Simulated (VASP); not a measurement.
## ZrSeS: single point with PBE+D3(BJ)

ZrSeS, a slab with vacuum:

```
Zr S Se
1.0
     3.60337    0.00000    0.00000
    -1.80168    3.12061    0.00000
     0.00000    0.00000   24.02500
Zr S Se
1 1 1
Direct
  0.00000 0.00000 0.26038
  0.33333 0.66667 0.32310
  0.33333 0.66667 0.18730
```

```yaml
Program: VASP 6.6.1
Task: single point
Functional: PBE
Dispersion: D3(BJ)
Potentials_or_basis: VASP PAW PBE potentials, release 64 (Zr_sv, S, Se)
Cutoff: 400 eV
k_mesh: 9 × 9 × 1
Occupations: gaussian, width 0.05 eV
Spin: no spin polarisation
```

```json
{
  "Largest force": "0.014 eV/Å",
  "Band gap on the k mesh": "0.92 eV, indirect (least direct gap 1.21 eV)",
  "Dispersion energy per atom": "-0.267 eV"
}
```

Forces on the atoms (eV/Å):
```
Zr   0.000  0.000  0.003
S    0.000  0.000  0.010
Se   0.000  0.000 -0.014
```

Levels at points of the mesh, in eV from the valence-band top:
| k point | band 8 | band 9 | band 10 | band 11 | band 12 | band 13 | band 14 | band 15 | band 16 | band 17 |
| --- | --- | --- | --- | --- | --- | --- | --- | --- | --- | --- |
| (0.00, 0.00, 0.00) | -1.66 | -1.66 | -0.44 | -0.12 | -0.12 | 2.26 | 3.73 | 3.73 | 3.89 | 3.89 |

It took 100 s on 1 thread of Intel Xeon 8259CL (shared host), peak memory 0.31 GiB.
